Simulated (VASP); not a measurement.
# MoS2 in VASP: single point with PBEsol+D4

Aim: the single point of MoS2 with PBEsol+D4.

Program: VASP 6.6.1. These are calculated values, not measurements. Logs are shortened: lines on timing, memory, paths and dates and some standing lists are left out, and cuts for length are marked.

## (1) The cell of the first run

The cell holds a slab with vacuum, 3 atoms: a = 3.151 Å, b = 3.151 Å, c = 21.320 Å, α = 90.00°, β = 90.00°, γ = 120.00°.

## (2) Single point, PBEsol+D4

INCAR

```
PREC = Accurate ; ENCUT = 400
EDIFF = 1E-6 ; ISMEAR = 0
SIGMA = 0.04 ; LREAL = False
LASPH = True ; NELM = 120
ALGO = Normal ; ISIF = 2
LWAVE = False ; LCHARG = False
LDIPOL = True ; IDIPOL = 3
DIPOL = 0.5 0.5 0.430 ; GGA = PS
IVDW = 13 ; NBANDS = 20
GGA_COMPAT = False ; NELMDL = -8
```

KPOINTS

```
Automatic mesh
0
Gamma
  12 12 1
```

POSCAR

```
MoS2
1.0
    3.1513997413      0.0000000000      0.0000000000
   -1.5756998707      2.7291922334      0.0000000000
    0.0000000000      0.0000000000     21.3200000000
S Mo
2 1
Direct
    0.6666666667      0.3333333333      0.3571962201
    0.6666666667      0.3333333333      0.5028080973
    0.3333333333      0.6666666667      0.4300294406
```

Potentials or basis: VASP PAW PBE potentials, release 64 (S, Mo_sv).

Launch:

```bash
$ cat potpaw_PBE.64/S/POTCAR potpaw_PBE.64/Mo_sv/POTCAR > POTCAR
$ mpirun -np 1 vasp_std > vasp.out
```

OUTCAR:

```text
PREC = Accurate
   ENCUT = 400
   EDIFF = 1E-6
   ISMEAR = 0
   LREAL = False
   LASPH = True
   NELM = 120
   ISIF = 2
   GGA = PS
   IVDW = 13
   NELMDL = -8

 ion  position               nearest neighbor table
   1  0.667  0.333  0.357-   3 2.39   3 2.39   3 2.39
   2  0.667  0.333  0.503-   3 2.39   3 2.39   3 2.39
   3  0.333  0.667  0.430-   2 2.39   2 2.39   2 2.39   1 2.39   1 2.39   1 2.39

  LATTYP: Found a hexagonal cell.
 ALAT       =     3.1513997413
 C/A-ratio  =     6.7652477471

  Lattice vectors:

 A1 = (   3.1513997413,   0.0000000000,   0.0000000000)
 A2 = (  -1.5756998707,   2.7291922334,   0.0000000000)
 A3 = (   0.0000000000,   0.0000000000,  21.3200000000)

Analysis of symmetry for initial positions (statically):
=====================================================================
 Subroutine PRICEL returns:
 Original cell was already a primitive cell.

 Routine SETGRP: Setting up the symmetry group for a
 hexagonal supercell.

 Subroutine GETGRP returns: Found  6 space group operations
 (whereof  6 operations were pure point group operations)
 out of a pool of 24 trial point group operations.

The static configuration has the point symmetry C_3v.

Analysis of symmetry for dynamics (positions and initial velocities):
=====================================================================
 Subroutine PRICEL returns:
 Original cell was already a primitive cell.

 Routine SETGRP: Setting up the symmetry group for a
 hexagonal supercell.

 Subroutine GETGRP returns: Found  6 space group operations
 (whereof  6 operations were pure point group operations)
 out of a pool of 24 trial point group operations.

The dynamic configuration has the point symmetry C_3v.

 Subroutine INISYM returns: Found  6 space group operations
 (whereof  6 operations are pure point group operations),
 and found     1 'primitive' translations

----------------------------------------------------------------------------------------

                                     Primitive cell

  volume of cell :     183.3685

  direct lattice vectors                    reciprocal lattice vectors
     3.151399741  0.000000000  0.000000000     0.317319313  0.183204391  0.000000000
    -1.575699871  2.729192233  0.000000000     0.000000000  0.366408781  0.000000000
     0.000000000  0.000000000 21.320000000     0.000000000  0.000000000  0.046904315

  length of vectors
     3.151399741  3.151399741 21.320000000     0.366408781  0.366408781  0.046904315

  position of ions in fractional coordinates (direct lattice)
     0.666666667  0.333333333  0.357196220
     0.666666667  0.333333333  0.502808097
     0.333333333  0.666666667  0.430029441

  ion indices of the primitive-cell ions
   primitive index   ion index
                 1           1
                 2           2
                 3           3

----------------------------------------------------------------------------------------

 KPOINTS: Automatic mesh

Automatic generation of k-mesh.
 Grid dimensions read from file:
 generate k-points for:   12   12    1

 Generating k-lattice:

  Cartesian coordinates                     Fractional coordinates (reciprocal lattice)
     0.026443276  0.015267033  0.000000000     0.083333333 -0.000000000  0.000000000
     0.000000000  0.030534065  0.000000000     0.000000000  0.083333333  0.000000000
     0.000000000  0.000000000  0.046904315     0.000000000  0.000000000  1.000000000

  Length of vectors
     0.030534065  0.030534065  0.046904315

  Shift w.r.t. Gamma in fractional coordinates (k-lattice)
     0.000000000  0.000000000  0.000000000

 Subroutine IBZKPT returns following result:
 ===========================================

 Found     19 irreducible k-points:

 Following reciprocal coordinates:
            Coordinates               Weight
  0.000000  0.000000  0.000000      1.000000
  0.083333  0.000000  0.000000      6.000000
  0.166667  0.000000  0.000000      6.000000
  0.250000  0.000000  0.000000      6.000000
  0.333333  0.000000  0.000000      6.000000
  0.416667  0.000000  0.000000      6.000000
[... 11 lines left out ...]
  0.333333  0.250000  0.000000     12.000000
  0.333333  0.333333  0.000000      2.000000
   k-points           NKPTS =     19   k-points in BZ     NKDIM =     19   number of bands    NBANDS=     20
   number of dos      NEDOS =    301   number of ions     NIONS =      3
   total plane-waves  NPLWV =  80640
   dimension x,y,z NGX =    24 NGY =   24 NGZ =  140
   dimension x,y,z NGXF=    48 NGYF=   48 NGZF=  280
   ions per type =               2   1
   NGX,Y,Z   is equivalent  to a cutoff of  12.66, 12.66, 10.92 a.u.
   NGXF,Y,Z  is equivalent  to a cutoff of  25.32, 25.32, 21.83 a.u.
 SYSTEM =  unknown system
   PREC   = accura    normal or accurate (medium, high low for compatibility)
   ISTART =      0    job   : 0-new  1-cont  2-samecut
   ICHARG =      2    charge: 1-file 2-atom 10-const
   ISPIN  =      1    spin polarized calculation?
   LNONCOLLINEAR =      F non collinear calculations
   LSORBIT =      F    spin-orbit coupling
   LASPH  =      T    aspherical Exc in radial PAW
   ENCUT  =  400.0 eV  29.40 Ry    5.42 a.u.   5.14  5.14 34.77*2*pi/ulx,y,z
   NELM   =    120;   NELMIN=  2; NELMDL= -8     # of ELM steps
   EDIFF  = 0.1E-05   stopping-criterion for ELM
   LREAL  =      F    real-space projection
   EDIFFG = 0.1E-04   stopping-criterion for IOM
   NSW    =      0    number of steps for IOM
   IBRION =     -1    ionic relax: 0-MD 1-quasi-New 2-CG
   NFREE  =      0    steps in history (QN), initial steepest desc. (CG)
   ISIF   =      2    stress and relaxation
   ISYM   =      2    0-nonsym 1-usesym 2-fastsym
   POTIM  = 0.5000    time-step for ionic-motion
   TEBEG  =    0.0;   TEEND  =   0.0 temperature during run
   PSTRESS=    0.0 pullay stress
   NELECT =      26.0000    total number of electrons
   NUPDOWN=      -1.0000    fix difference up-down
   EMIN   =  10.00;   EMAX   =-10.00  energy-range for DOS
   EFERMI =   0.00;   METHOD = LEGACY
   ISMEAR =     0;   SIGMA  =   0.04  broadening in eV -4-tet -1-fermi 0-gaus
   EFERMI_NEDOS =   21; number of points for ismear=-14 and -15
   IALGO  =     38    algorithm
   IMIX   =      4    mixing-type and parameters
     AMIX     =   0.40;   BMIX     =  1.00
     AMIX_MAG =   1.60;   BMIX_MAG =  1.00
  volume/ion in A,a.u.               =      61.12       412.48
  Fermi-wavevector in a.u.,A,eV,Ry     =   0.853672  1.613206  9.915324  0.728756
  Thomas-Fermi vector in A             =   1.970150
   LORBIT       =      0    0 simple, 1 ext, 2 COOP (PROOUT), +10 PAW based schemes
   GGA     = PS    functional components
   LHFCALC =     F    Hartree Fock is set to
   AEXX    =    0.0000 exact exchange contribution
   IVDW    =    13    specifies the selected vdW correction
   LEPSILON=     F    determine dielectric tensor
   LRPA    =     F    only Hartree local field effects (RPA)
 non-spin polarized calculation
 Gauss-broadening in eV      SIGMA  =   0.04
  energy-cutoff  :      400.00
  volume of cell :      183.37
 maximum number of plane-waves:      3355
 NGX is ok and might be reduce to    24
   NGX = 11   NGY = 11   NGZ = 69

 dipolmoment           0.000000      0.000000     -0.000011 electrons x Angstroem

 number of electron      25.9999999 magnetization

 dipolmoment           0.000000      0.000000      0.000042 electrons x Angstroem

 Free energy of the ion-electron system (eV)
  ---------------------------------------------------
  ext. energy  EPLUGINS =         0.00000000
  ---------------------------------------------------
  free energy    TOTEN  =       -23.42189240 eV

  energy without entropy =      -23.42189240  energy(sigma->0) =      -23.42189240

 E-fermi :  -1.9267     XC(G=0):  -3.6455

 val. band max:       -2.2547309210   @ k =   0.3333   0.3333   0.0000
 cond. band min:      -0.4891778015   @ k =   0.3333   0.3333   0.0000
 fundamental gap:      1.7655531195
 Fermi energy:        -1.9266562928

 k-point     1 :       0.0000    0.0000    0.0000
  band No.  band energies     occupation
      1     -62.9486      2.00000
      2     -37.1570      2.00000
      3     -36.9074      2.00000
      4     -36.9074      2.00000
      5     -16.4456      2.00000
      6     -15.0701      2.00000
[... 12 lines left out ...]
     19       3.4551      0.00000
     20       3.8974      0.00000

 k-point     2 :       0.0833    0.0000    0.0000
  band No.  band energies     occupation
      1     -62.9457      2.00000
      2     -37.1514      2.00000
      3     -36.9362      2.00000
      4     -36.9139      2.00000
      5     -16.3371      2.00000
      6     -15.0266      2.00000
[... 12 lines left out ...]
     19       3.5933      0.00000
     20       4.1131      0.00000

 k-point     3 :       0.1667    0.0000    0.0000
  band No.  band energies     occupation
      1     -62.9377      2.00000
      2     -37.1358      2.00000
      3     -37.0148      2.00000
      4     -36.9317      2.00000
      5     -16.0285      2.00000
      6     -14.9029      2.00000
[... 12 lines left out ...]
     19       3.9964      0.00000
     20       4.5479      0.00000

 k-point     4 :       0.2500    0.0000    0.0000
  band No.  band energies     occupation
      1     -62.9268      2.00000
      2     -37.1206      2.00000
      3     -37.1144      2.00000
      4     -36.9560      2.00000
      5     -15.5709      2.00000
      6     -14.7209      2.00000
[... 12 lines left out ...]
     19       4.6235      0.00000
     20       5.1870      0.00000

 k-point     5 :       0.3333    0.0000    0.0000
  band No.  band energies     occupation
      1     -62.9159      2.00000
      2     -37.2247      2.00000
      3     -37.0929      2.00000
      4     -36.9802      2.00000
      5     -15.0555      2.00000
      6     -14.5205      2.00000
[... 12 lines left out ...]
     19       5.2969      0.00000
     20       5.7253      0.00000

 k-point     6 :       0.4167    0.0000    0.0000
  band No.  band energies     occupation
      1     -62.9079      2.00000
      2     -37.2998      2.00000
      3     -37.0771      2.00000
      4     -36.9977      2.00000
      5     -14.6239      2.00000
      6     -14.3590      2.00000
[... 12 lines left out ...]
     19       5.5524      0.00000
     20       5.8062      0.00000

 k-point     7 :       0.5000    0.0000    0.0000
  band No.  band energies     occupation
      1     -62.9049      2.00000
      2     -37.3269      2.00000
      3     -37.0714      2.00000
      4     -37.0042      2.00000
      5     -14.4498      2.00000
      6     -14.2961      2.00000
[... 12 lines left out ...]
     19       5.6565      0.00000
     20       6.1048      0.00000
[... 162 lines left out ...]
 k-point    15 :       0.3333    0.1667    0.0000
  band No.  band energies     occupation
      1     -62.9050      2.00000
      2     -37.2748      2.00000
      3     -37.0714      2.00000
      4     -37.0589      2.00000
      5     -14.4725      2.00000
      6     -14.2764      2.00000
[... 12 lines left out ...]
     19       6.4785      0.00000
     20       6.4850      0.00000

 k-point    16 :       0.4167    0.1667    0.0000
  band No.  band energies     occupation
      1     -62.9024      2.00000
      2     -37.2929      2.00000
      3     -37.0702      2.00000
      4     -37.0664      2.00000
      5     -14.3201      2.00000
      6     -14.2157      2.00000
[... 12 lines left out ...]
     19       6.9892      0.00000
     20       7.0117      0.00000

 k-point    17 :       0.2500    0.2500    0.0000
  band No.  band energies     occupation
      1     -62.9050      2.00000
      2     -37.2501      2.00000
      3     -37.0844      2.00000
      4     -37.0715      2.00000
      5     -14.4799      2.00000
      6     -14.2698      2.00000
[... 12 lines left out ...]
     19       6.2048      0.00000
     20       6.5120      0.00000

 k-point    18 :       0.3333    0.2500    0.0000
  band No.  band energies     occupation
      1     -62.9009      2.00000
      2     -37.2552      2.00000
      3     -37.1262      2.00000
      4     -37.0635      2.00000
      5     -14.2453      2.00000
      6     -14.1664      2.00000
[... 12 lines left out ...]
     19       6.0402      0.00000
     20       7.1301      0.00000

 k-point    19 :       0.3333    0.3333    0.0000
  band No.  band energies     occupation
      1     -62.8995      2.00000
      2     -37.2241      2.00000
      3     -37.1749      2.00000
      4     -37.0607      2.00000
      5     -14.1606      2.00000
      6     -14.1225      2.00000
[... 12 lines left out ...]
     19       5.4050      0.00000
     20       7.4241      0.00000

------------------------ aborting loop because EDIFF is reached ----------------------------------------

 vacuum level on the upper side and lower side of the slab       (xc-potential included)        -0.206        -0.207

  DFT-D4 for vdW energy calculation

  Edisp (eV):   -0.50711

  FORCE on cell =-STRESS in cart. coord.  units (eV):
  Direction    XX          YY          ZZ          XY          YZ          ZX
  --------------------------------------------------------------------------------------
  -------------------------------------------------------------------------------------
  Total      -0.86382    -0.86382    -0.10503     0.00000     0.00000    -0.00000
  in kB      -7.54762    -7.54762    -0.91768     0.00000     0.00000    -0.00000
  external pressure =       -5.34 kB  Pullay stress =        0.00 kB

 VOLUME and BASIS-vectors are now :
 -----------------------------------------------------------------------------
  energy-cutoff  :      400.00
  volume of cell :      183.37
      direct lattice vectors                 reciprocal lattice vectors
     3.151399741  0.000000000  0.000000000     0.317319313  0.183204391  0.000000000
    -1.575699871  2.729192233  0.000000000     0.000000000  0.366408781  0.000000000
     0.000000000  0.000000000 21.320000000     0.000000000  0.000000000  0.046904315

 POSITION                                       TOTAL-FORCE (eV/Angst)
 -----------------------------------------------------------------------------------
      1.57570      0.90973      7.61542         0.000000      0.000000      0.008726
      1.57570      0.90973     10.71987        -0.000000      0.000000      0.009675
     -0.00000      1.81946      9.16823         0.000000     -0.000000     -0.018401
 -----------------------------------------------------------------------------------
    total drift:                                0.000000     -0.000000      0.000093

  FREE ENERGIE OF THE ION-ELECTRON SYSTEM (eV)
  ---------------------------------------------------
  free  energy   TOTEN  =       -23.9289991821 eV

  energy  without entropy=      -23.9289991821  energy(sigma->0) =      -23.92899918

 vacuum level on the upper side and lower side of the slab         3.522         3.520
```

Wall time 77 s (1 thread of Intel Xeon (Emerald Rapids), shared host); peak memory 0.27 GiB.

Results:

| Quantity | Value |
| --- | --- |
| Free energy | -23.9290 eV |
| Largest force | 0.018 eV/Å |
| Band gap on the k mesh | 1.77 eV |
| Dispersion energy per atom | -0.169 eV |

Forces on the atoms (eV/Å):
```
S    0.000  0.000  0.009
S    0.000  0.000  0.010
Mo   0.000  0.000 -0.018
```

Caveat: the PAW data sets were made with another functional, which shifts forces and pressure a little.
